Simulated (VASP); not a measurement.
# Na4IN (Cmmm) in VASP: single point with PBE

Aim: the single point of Na4IN with PBE.

All numbers are computed with VASP 6.6.1; they aren't measurements. Logs are shortened: lines on timing, memory, paths and dates and some standing lists are left out, and cuts for length are marked.

## (1) The cell of the first run

Symmetry: Cmmm, No. 65, orthorhombic system. The conventional cell has a = 6.543 Å, b = 8.457 Å, c = 5.197 Å, α = 90.00°, β = 90.00°, γ = 90.00°. Within 3.2 Å of Na (site symmetry m2m) lie 1 N at 2.43 Å and 2 Na at 2.88 Å and 2 I at 3.16 Å. Na (site symmetry m2m) has 3 Na at 2.37 to 2.88 Å and 2 N at 2.85 Å and 1 I at 3.05 Å within 3.1 Å. Within 4.0 Å of I (site symmetry mmm) lie 10 Na at 3.05 to 3.48 Å. N (site symmetry mmm) has 6 Na at 2.43 to 2.85 Å within 3.2 Å.

The cell was generated, and may not be a known phase.

## (2) Single point, PBE

The input, INCAR:

```
PREC = Accurate ; ENCUT = 600
EDIFF = 1E-6 ; ISMEAR = 0
SIGMA = 0.15 ; LREAL = False
LASPH = True ; NELM = 120
ALGO = Normal ; ISIF = 2
LWAVE = False ; LCHARG = False
GGA = PE ; NBANDS = 29
GGA_COMPAT = False
```

The input, KPOINTS:

```
regular mesh
0
Gamma
  3 3 2
```

The input, POSCAR:

```
Na4IN
1.0
    3.2714400773     -4.2286932788      0.0000000000
    3.2714400773      4.2286932788      0.0000000000
    0.0000000000      0.0000000000      5.1965602942
Na I N
4 1 1
Direct
    0.7122748829      0.2877251171      0.0000000000
    0.1398700001      0.8601299999      0.5000000000
    0.8601299999      0.1398700001      0.5000000000
    0.2877251171      0.7122748829      0.0000000000
    0.5000000000      0.5000000000      0.5000000000
    0.0000000000      0.0000000000      0.0000000000
```

Potentials or basis: VASP PAW PBE potentials, release 64 (Na_pv, I, N).

Started as:

```console
cat potpaw_PBE.64/Na_pv/POTCAR potpaw_PBE.64/I/POTCAR potpaw_PBE.64/N/POTCAR > POTCAR
mpirun -np 1 vasp_std > vasp.out
```

OUTCAR:

```text
PREC = Accurate
   ENCUT = 600
   EDIFF = 1E-6
   ISMEAR = 0
   LREAL = False
   LASPH = True
   NELM = 120
   ISIF = 2
   GGA = PE

 ion  position               nearest neighbor table
   1  0.712  0.288  0.000-   5 3.16   5 3.16
   2  0.140  0.860  0.500-   3 2.37   5 3.05
   3  0.860  0.140  0.500-   2 2.37   5 3.05
   4  0.288  0.712  0.000-   5 3.16   5 3.16
   5  0.500  0.500  0.500-   2 3.05   3 3.05   1 3.16   4 3.16   1 3.16   4 3.16
   6  0.000  0.000  0.000-

  LATTYP: Found a base centered orthorhombic cell.
 ALAT       =     6.5428801546
 B/A-ratio  =     1.2926091198
 C/A-ratio  =     0.7942313127

  Lattice vectors:

 A1 = (   3.2714400773,  -4.2286932788,   0.0000000000)
 A2 = (   3.2714400773,   4.2286932788,   0.0000000000)
 A3 = (   0.0000000000,   0.0000000000,   5.1965602942)

Analysis of symmetry for initial positions (statically):
=====================================================================
 Subroutine PRICEL returns:
 Original cell was already a primitive cell.

 Routine SETGRP: Setting up the symmetry group for a
 base centered orthorhombic supercell.

 Subroutine GETGRP returns: Found  8 space group operations
 (whereof  8 operations were pure point group operations)
 out of a pool of  8 trial point group operations.

The static configuration has the point symmetry D_2h.

Analysis of symmetry for dynamics (positions and initial velocities):
=====================================================================
 Subroutine PRICEL returns:
 Original cell was already a primitive cell.

 Routine SETGRP: Setting up the symmetry group for a
 base centered orthorhombic supercell.

 Subroutine GETGRP returns: Found  8 space group operations
 (whereof  8 operations were pure point group operations)
 out of a pool of  8 trial point group operations.

The dynamic configuration has the point symmetry D_2h.

 Subroutine INISYM returns: Found  8 space group operations
 (whereof  8 operations are pure point group operations),
 and found     1 'primitive' translations

----------------------------------------------------------------------------------------

                                     Primitive cell

  volume of cell :     143.7776

  direct lattice vectors                    reciprocal lattice vectors
     3.271440077 -4.228693279  0.000000000     0.152837890 -0.118239836  0.000000000
     3.271440077  4.228693279  0.000000000     0.152837890  0.118239836  0.000000000
     0.000000000  0.000000000  5.196560294     0.000000000  0.000000000  0.192434985

  length of vectors
     5.346416279  5.346416279  5.196560294     0.193235813  0.193235813  0.192434985

  position of ions in fractional coordinates (direct lattice)
     0.712274883  0.287725117  0.000000000
     0.139870000  0.860130000  0.500000000
     0.860130000  0.139870000  0.500000000
     0.287725117  0.712274883  0.000000000
     0.500000000  0.500000000  0.500000000
     0.000000000  0.000000000  0.000000000

  ion indices of the primitive-cell ions
   primitive index   ion index
                 1           1
                 2           2
                 3           3
                 4           4
                 5           5
                 6           6

----------------------------------------------------------------------------------------

 KPOINTS: regular mesh

Automatic generation of k-mesh.
 Grid dimensions read from file:
 generate k-points for:    3    3    2

 Generating k-lattice:

  Cartesian coordinates                     Fractional coordinates (reciprocal lattice)
     0.050945963 -0.039413279  0.000000000     0.333333333  0.000000000  0.000000000
     0.050945963  0.039413279  0.000000000     0.000000000  0.333333333  0.000000000
     0.000000000  0.000000000  0.096217492     0.000000000  0.000000000  0.500000000

  Length of vectors
     0.064411938  0.064411938  0.096217492

  Shift w.r.t. Gamma in fractional coordinates (k-lattice)
     0.000000000  0.000000000  0.000000000

 Subroutine IBZKPT returns following result:
 ===========================================

 Found      8 irreducible k-points:

 Following reciprocal coordinates:
            Coordinates               Weight
  0.000000  0.000000  0.000000      1.000000
  0.333333  0.000000  0.000000      4.000000
  0.333333  0.333333  0.000000      2.000000
 -0.333333  0.333333  0.000000      2.000000
  0.000000  0.000000  0.500000      1.000000
  0.333333  0.000000  0.500000      4.000000
  0.333333  0.333333  0.500000      2.000000
 -0.333333  0.333333  0.500000      2.000000
   k-points           NKPTS =      8   k-points in BZ     NKDIM =      8   number of bands    NBANDS=     29
   number of dos      NEDOS =    301   number of ions     NIONS =      6
   total plane-waves  NPLWV =  96768
   dimension x,y,z NGX =    48 NGY =   48 NGZ =   42
   dimension x,y,z NGXF=    96 NGYF=   96 NGZF=   84
   ions per type =               4   1   1
   NGX,Y,Z   is equivalent  to a cutoff of  14.93, 14.93, 13.44 a.u.
   NGXF,Y,Z  is equivalent  to a cutoff of  29.85, 29.85, 26.87 a.u.
 SYSTEM =  unknown system
   PREC   = accura    normal or accurate (medium, high low for compatibility)
   ISTART =      0    job   : 0-new  1-cont  2-samecut
   ICHARG =      2    charge: 1-file 2-atom 10-const
   ISPIN  =      1    spin polarized calculation?
   LNONCOLLINEAR =      F non collinear calculations
   LSORBIT =      F    spin-orbit coupling
   LASPH  =      T    aspherical Exc in radial PAW
   ENCUT  =  600.0 eV  44.10 Ry    6.64 a.u.  10.68 10.68 10.38*2*pi/ulx,y,z
   NELM   =    120;   NELMIN=  2; NELMDL= -5     # of ELM steps
   EDIFF  = 0.1E-05   stopping-criterion for ELM
   LREAL  =      F    real-space projection
   EDIFFG = 0.1E-04   stopping-criterion for IOM
   NSW    =      0    number of steps for IOM
   IBRION =     -1    ionic relax: 0-MD 1-quasi-New 2-CG
   NFREE  =      0    steps in history (QN), initial steepest desc. (CG)
   ISIF   =      2    stress and relaxation
   ISYM   =      2    0-nonsym 1-usesym 2-fastsym
   POTIM  = 0.5000    time-step for ionic-motion
   TEBEG  =    0.0;   TEEND  =   0.0 temperature during run
   PSTRESS=    0.0 pullay stress
   NELECT =      40.0000    total number of electrons
   NUPDOWN=      -1.0000    fix difference up-down
   EMIN   =  10.00;   EMAX   =-10.00  energy-range for DOS
   EFERMI =   0.00;   METHOD = LEGACY
   ISMEAR =     0;   SIGMA  =   0.15  broadening in eV -4-tet -1-fermi 0-gaus
   EFERMI_NEDOS =   21; number of points for ismear=-14 and -15
   IALGO  =     38    algorithm
   IMIX   =      4    mixing-type and parameters
     AMIX     =   0.40;   BMIX     =  1.00
     AMIX_MAG =   1.60;   BMIX_MAG =  1.00
  volume/ion in A,a.u.               =      23.96       161.71
  Fermi-wavevector in a.u.,A,eV,Ry     =   1.068721  2.019590 15.540100  1.142165
  Thomas-Fermi vector in A             =   2.204378
   LORBIT       =      0    0 simple, 1 ext, 2 COOP (PROOUT), +10 PAW based schemes
   GGA     = PE    functional components
   LHFCALC =     F    Hartree Fock is set to
   AEXX    =    0.0000 exact exchange contribution
   IVDW    =     0    specifies the selected vdW correction
   LEPSILON=     F    determine dielectric tensor
   LRPA    =     F    only Hartree local field effects (RPA)
 non-spin polarized calculation
 Gauss-broadening in eV      SIGMA  =   0.15
  energy-cutoff  :      600.00
  volume of cell :      143.78
 maximum number of plane-waves:      4848
 NGX is ok and might be reduce to    48

 number of electron      39.9999990 magnetization

 Free energy of the ion-electron system (eV)
  ---------------------------------------------------
  ext. energy  EPLUGINS =         0.00000000
  ---------------------------------------------------
  free energy    TOTEN  =       -14.39312640 eV

  energy without entropy =      -14.37885739  energy(sigma->0) =      -14.38599189

 E-fermi :   2.8288     XC(G=0):  -7.9941

 val. band max:        2.6815915863   @ k =   0.3333   0.0000   0.5000
 cond. band min:       2.8478209056   @ k =   0.0000   0.0000   0.0000
 fundamental gap:      0.1662293192
 Fermi energy:         2.8287631072

 k-point     1 :       0.0000    0.0000    0.0000
  band No.  band energies     occupation
      1     -22.9782      2.00000
      2     -22.6910      2.00000
      3     -22.6400      2.00000
      4     -22.6149      2.00000
      5     -22.5502      2.00000
      6     -22.5429      2.00000
[... 21 lines left out ...]
     28       8.5648      0.00000
     29       8.9352      0.00000

 k-point     2 :       0.3333    0.0000    0.0000
  band No.  band energies     occupation
      1     -22.9773      2.00000
      2     -22.6964      2.00000
      3     -22.6350      2.00000
      4     -22.6138      2.00000
      5     -22.5513      2.00000
      6     -22.5443      2.00000
[... 21 lines left out ...]
     28       8.3024      0.00000
     29       8.7026      0.00000

 k-point     3 :       0.3333    0.3333    0.0000
  band No.  band energies     occupation
      1     -22.9768      2.00000
      2     -22.7012      2.00000
      3     -22.6304      2.00000
      4     -22.6128      2.00000
      5     -22.5523      2.00000
      6     -22.5453      2.00000
[... 21 lines left out ...]
     28       8.2393      0.00000
     29       8.9738      0.00000

 k-point     4 :      -0.3333    0.3333    0.0000
  band No.  band energies     occupation
      1     -22.9765      2.00000
      2     -22.7016      2.00000
      3     -22.6297      2.00000
      4     -22.6127      2.00000
      5     -22.5523      2.00000
      6     -22.5457      2.00000
[... 21 lines left out ...]
     28       9.0391      0.00000
     29       9.8411      0.00000

 k-point     5 :       0.0000    0.0000    0.5000
  band No.  band energies     occupation
      1     -22.9802      2.00000
      2     -22.6908      2.00000
      3     -22.6397      2.00000
      4     -22.6074      2.00000
      5     -22.5468      2.00000
      6     -22.5422      2.00000
[... 21 lines left out ...]
     28       8.0145      0.00000
     29       8.8266      0.00000

 k-point     6 :       0.3333    0.0000    0.5000
  band No.  band energies     occupation
      1     -22.9792      2.00000
      2     -22.6962      2.00000
      3     -22.6348      2.00000
      4     -22.6068      2.00000
      5     -22.5484      2.00000
      6     -22.5429      2.00000
[... 21 lines left out ...]
     28       8.6945      0.00000
     29       9.6906      0.00000

 k-point     7 :       0.3333    0.3333    0.5000
  band No.  band energies     occupation
      1     -22.9788      2.00000
      2     -22.7009      2.00000
      3     -22.6302      2.00000
      4     -22.6062      2.00000
      5     -22.5494      2.00000
      6     -22.5434      2.00000
[... 21 lines left out ...]
     28       9.4293      0.00000
     29       9.7409      0.00000

 k-point     8 :      -0.3333    0.3333    0.5000
  band No.  band energies     occupation
      1     -22.9784      2.00000
      2     -22.7013      2.00000
      3     -22.6295      2.00000
      4     -22.6061      2.00000
      5     -22.5500      2.00000
      6     -22.5435      2.00000
[... 21 lines left out ...]
     28       9.5311      0.00000
     29       9.7157      0.00000

------------------------ aborting loop because EDIFF is reached ----------------------------------------

  FORCE on cell =-STRESS in cart. coord.  units (eV):
  Direction    XX          YY          ZZ          XY          YZ          ZX
  --------------------------------------------------------------------------------------
  -------------------------------------------------------------------------------------
  Total        0.2405771      0.6490704      0.0999794      0.0000000      0.0000000      0.0000000
  in kB        2.6808576      7.2328806      1.1141145      0.0000000      0.0000000      0.0000000
  external PRESSURE =       3.6759509 kB  Pullay stress =       0.0000000 kB

 VOLUME and BASIS-vectors are now :
 -----------------------------------------------------------------------------
  energy-cutoff  :      600.00
  volume of cell :      143.78
      direct lattice vectors                 reciprocal lattice vectors
     3.271440077 -4.228693279  0.000000000     0.152837890 -0.118239836  0.000000000
     3.271440077  4.228693279  0.000000000     0.152837890  0.118239836  0.000000000
     0.000000000  0.000000000  5.196560294     0.000000000  0.000000000  0.192434985

 POSITION                                       TOTAL-FORCE (eV/Angst)
 -----------------------------------------------------------------------------------
      3.27144     -1.79529      0.00000        -0.000000      0.013934      0.000000
      3.27144      3.04576      2.59828        -0.000000      0.031167      0.000000
      3.27144     -3.04576      2.59828        -0.000000     -0.031167     -0.000000
      3.27144      1.79529      0.00000        -0.000000     -0.013934      0.000000
      3.27144      0.00000      2.59828         0.000000     -0.000000      0.000000
      0.00000      0.00000      0.00000        -0.000000      0.000000      0.000000
 -----------------------------------------------------------------------------------
    total drift:                               -0.000000     -0.000000      0.000000

  FREE ENERGIE OF THE ION-ELECTRON SYSTEM (eV)
  ---------------------------------------------------
  free  energy   TOTEN  =       -14.3931263976 eV

  energy  without entropy=      -14.3788573903  energy(sigma->0) =      -14.38599189
```

Wall time 42 s (1 thread of Intel Xeon 8481C, shared host); peak memory 0.31 GiB.

Results:

```yaml
Free_energy: -14.3931 eV
Pressure: 0.4 GPa
Largest_force: 0.031 eV/Å
Band_gap_on_the_k_mesh: 0.17 eV (least direct gap 0.54 eV)
```

Forces on the atoms (eV/Å):
```
Na   0.000  0.014  0.000
Na   0.000  0.031  0.000
Na   0.000 -0.031  0.000
Na   0.000 -0.014  0.000
I    0.000  0.000  0.000
N    0.000  0.000  0.000
```

Caveat: the k points lie up to 0.60 Å⁻¹ apart; semilocal functionals underestimate gaps, and a narrow one can read as zero; spin-orbit coupling is left out, which moves the levels of the heavy elements.
